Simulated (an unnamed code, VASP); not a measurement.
**Li4BiPb: VASP beside the unnamed code**

```
Li Bi Pb
1.0
     0.00000    4.00289    4.00289
     4.00289    0.00000    4.00289
     4.00289    4.00289    0.00000
Li Bi Pb
4 1 1
Direct
  0.87670 0.37443 0.37443
  0.37443 0.37443 0.37443
  0.37443 0.87670 0.37443
  0.37443 0.37443 0.87670
  0.75000 0.75000 0.75000
  0.00000 0.00000 0.00000
```

Alike in both runs: task relaxation of cell and atoms; functional PBE; k mesh 8 × 8 × 8; occupations gaussian, width 0.1 eV; no spin polarisation.

|  | VASP | unnamed code |
| --- | --- | --- |
| version | VASP 6.6.1 | unnamed code |
| potentials or method | VASP PAW PBE potentials, release 64 (Li_sv, Bi_d, Pb_d) | scalar-relativistic, plane waves, PAW |
| plane-wave cutoff (eV) | 600 | 420 |
| valence electrons in the cell | 41 | 41 |

The unnamed code gave:

```
gap on the k mesh at the Fermi level, each at its own relaxed structure (eV)  : none
relaxed volume (Å³/atom)                                                      : 21.40
relaxed length of the cell vector where the two differ most in proportion (Å) : 5.662
```

Q: Estimate VASP's values.

A: gap on the k mesh at the Fermi level, each at its own relaxed structure (eV): none; relaxed volume (Å³/atom): 21.28; relaxed length of the cell vector where the two differ most in proportion (Å): 5.652.

A gap of «none» marks a metal or a gap that the smearing closes.

Neither program's run includes spin-orbit coupling. Noted on VASP's run: the cutoff is under 1.25 times that of the potentials, so the pressure is a little rough.

Time and hardware:

- unnamed code: 41 s of wall time on 1 thread of an Arm Neoverse V1, started by `dft run input.yaml --threads 1 --pin off --max-ram 2560MiB --backend cpu --events-out ev --progress --plain --runs-dir out`.

Each time is that of a single run on a shared host, so it is rough. The unnamed code's time covers its whole relaxation, of 4 steps. The unnamed code was a development build. These times show the scale of the cost.
